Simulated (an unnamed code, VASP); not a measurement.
KZnI3 in VASP and in the unnamed code

File POSCAR:

```
KZnI3
1.0
    5.4984088920      0.0000000000      0.0000000000
    0.0000000000      5.4984088920      0.0000000000
    0.0000000000      0.0000000000      7.1290190594
K Zn I
1 1 3
Direct
    0.0000000000      0.0000000000     -0.0733725923
    0.5000000000      0.5000000000      0.6962370893
    0.5000000000      0.5000000000      0.0604891755
    0.0000000000      0.5000000000      0.5792731788
    0.5000000000      0.0000000000      0.5792731788
```

The input INCAR.step1:

```
PREC = Accurate
ENCUT = 520
ISMEAR = 0
SIGMA = 0.1
LREAL = F
LASPH = T
NELM = 100
NBANDS = 29
GGA = PE
ALGO = Normal
EDIFF = 1E-4
LWAVE = T
LCHARG = F
```

INCAR.step2

```
PREC = Accurate
ENCUT = 520
EDIFF = 1E-6
ISMEAR = 0
SIGMA = 0.1
LREAL = F
LASPH = T
NELM = 100
ALGO = Normal
ISIF = 2
LWAVE = F
LCHARG = T
METAGGA = R2SCAN
LMIXTAU = T
LELF = T
LVHAR = T
NBANDS = 29
ISTART = 1
```

KPOINTS

```
regular mesh
0
Gamma
  6 6 6
```

Input for the unnamed code:

```yaml
crystal:
  lattice:
    - [5.498408892, 0.0, 0.0]
    - [0.0, 5.498408892, 0.0]
    - [0.0, 0.0, 7.1290190594]
  atoms:
    - { symbol: K, position: [0.0, 0.0, -0.0733725923] }
    - { symbol: Zn, position: [0.5, 0.5, 0.6962370893] }
    - { symbol: I, position: [0.5, 0.5, 0.0604891755] }
    - { symbol: I, position: [0.0, 0.5, 0.5792731788] }
    - { symbol: I, position: [0.5, 0.0, 0.5792731788] }
basis:
  ecutwfc: 500
kpoints:
  mp_grid: { grid: [6, 6, 6] }
hamiltonian:
  xc: r2scan
scf:
  occupations: { method: gaussian, width: 0.1 }
output:
  forces: true
  stress: true
  eigenvalues: true
```

Alike in both runs: task single point; functional r2SCAN; k mesh 6 × 6 × 6; occupations gaussian, width 0.1 eV; no spin polarisation.

```csv
,VASP,unnamed code
version,VASP 6.6.1,unnamed code
potentials or method,"VASP PAW PBE potentials, release 64 (K_sv, Zn, I)","scalar-relativistic, plane waves, PAW"
plane-wave cutoff (eV),520,500
valence electrons in the cell,42,72
```

The unnamed code gave:

| Quantity | Value |
| --- | --- |
| gap on the k mesh at the Fermi level (eV) | 0.17 |
| least direct gap on the mesh (eV) | 0.90 |
| pressure (GPa) | -0.6 |
| traceless stress, the component that is largest in VASP (GPa) | -0.16 |
| rms of the force components (eV/Å) | 0.046 |

Problem. Which values does VASP return?

Solution. gap on the k mesh at the Fermi level (eV): 0.15; least direct gap on the mesh (eV): 0.89; pressure (GPa): -0.6; traceless stress, the component that is largest in VASP (GPa): -0.15; rms of the force components (eV/Å): 0.043.

VASP's potentials were made for PBE, not for r2SCAN. Atom by atom the forces differ by 0.004 eV/Å (rms over components). With one functional, cell and mesh, what is left measures potentials, basis and numerics. VASP's potentials hold 42 valence electrons a cell and the unnamed code's 72, so a difference there can come from the potentials and not from the codes.

Spin-orbit coupling is off throughout.

Time and hardware:

|  | VASP | unnamed code |
| --- | --- | --- |
| wall time | not given | 74 s |
| run on | 1 core | 1 thread |
| processor | Intel Xeon 6975P-C (Granite Rapids) | Arm Neoverse V2 |
| launch command | `mpirun -np 1 vasp_std > vasp.out` | `dft run input.yaml --threads 1 --pin off --max-ram 2560MiB --backend cpu --events-out ev --progress --plain --runs-dir out` |

Each run was timed once on a host shared with other jobs, which can slow it. A run may also have computed things that aren't shown. The unnamed code was a development build.
